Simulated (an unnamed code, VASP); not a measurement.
# BaB4 in VASP and in the unnamed code

POSCAR

```
BaB4
1.0
    0.0000000000      3.7717030000      0.0000000000
    3.7717030000      0.0000000000      0.0000000000
    1.8858520000      1.8858520000     -4.4706260000
B Ba
4 1
Direct
    0.7500000000      0.2500000000      0.5000000000
    0.2500000000      0.7500000000      0.5000000000
    0.3770000000      0.3770000000      0.2460000000
    0.6230000000      0.6230000000      0.7540000000
    0.0000000000      0.0000000000      0.0000000000
```

Contents of INCAR.step1:

```
  ALGO = Normal
  EDIFF = 1E-5
  ENCUT = 550
  GGA = PE
  GGA_COMPAT = F
  ISMEAR = 1
  LASPH = T
  LCHARG = F
  LREAL = F
  LWAVE = T
  NBANDS = 19
  NELM = 120
  PREC = Accurate
  SIGMA = 0.0383
```

INCAR.step2

```
  ALGO = Normal
  EDIFF = 1E-6
  ENCUT = 550
  GGA_COMPAT = F
  ISIF = 2
  ISMEAR = 1
  ISTART = 1
  LASPH = T
  LCHARG = T
  LELF = T
  LMIXTAU = T
  LREAL = F
  LVHAR = T
  LWAVE = F
  METAGGA = R2SCAN
  NBANDS = 19
  NELM = 120
  PREC = Accurate
  SIGMA = 0.0383
```

The input KPOINTS:

```
k-points
0
Gamma
  5 5 5
```

Input for the unnamed code:

```yaml
crystal:
  lattice:
    - [0.0, 3.771703, 0.0]
    - [3.771703, 0.0, 0.0]
    - [1.885852, 1.885852, -4.470626]
  atoms:
    - { symbol: B, position: [0.75, 0.25, 0.5] }
    - { symbol: B, position: [0.25, 0.75, 0.5] }
    - { symbol: B, position: [0.377, 0.377, 0.246] }
    - { symbol: B, position: [0.623, 0.623, 0.754] }
    - { symbol: Ba, position: [0.0, 0.0, 0.0] }
  symmetry: { tolerance: 0.0003 }
kpoints:
  mp_grid: { grid: [5, 5, 5], shift: [0, 0, 0] }
magnetization:
  spin_polarized: false
scf:
  occupations: { method: cold, width: 0.0383 }
  lower_state_search: light
hamiltonian:
  pseudopotentials: { kind: paw }
  xc: r2scan
basis:
  ecutwfc: 500
output:
  forces: true
  stress: true
  eigenvalues: true
```

Alike in both runs: task single point; functional r2SCAN; k mesh 5 × 5 × 5; no spin polarisation.

```csv
,VASP,unnamed code
version,VASP 6.6.1,unnamed code
potentials or method,"VASP PAW PBE potentials, release 64 (B, Ba_sv), cutoff 550 eV",PAW plane waves
occupations,"methfessel-paxton of order 1, width 0.0383 eV","cold, width 0.0383 eV"
valence electrons in the cell,22,22
```

VASP gave:

- gap on the k mesh at the Fermi level (eV): none
- pressure (GPa): -8.1
- traceless stress, the component that is largest in VASP (GPa): -1.91
- rms of the force components (eV/Å): 0.640

Question: Which values does the unnamed code return?

Answer: gap on the k mesh at the Fermi level (eV): none; pressure (GPa): -9.9; traceless stress, the component that is largest in VASP (GPa): -2.14; rms of the force components (eV/Å): 0.624.

VASP's potentials were made for PBE, not for r2SCAN. Atom by atom the forces differ by 0.016 eV/Å (rms over components). A gap of «none» marks a metal or a gap that the smearing closes.

The k mesh is coarse, so the values compare programs but aren't converged. Neither program's run includes spin-orbit coupling.

Cost of the runs:

- unnamed code: 5.8 s of wall time on 1 thread of an Arm Neoverse V1, started by `dft run input.yaml --threads 1 --pin off --max-ram 2560MiB --backend cpu --events-out ev --progress --plain --runs-dir out`.

Each run was timed once on a host shared with other jobs, which can slow it. A time includes anything else that the run computed. The unnamed code was a development build.
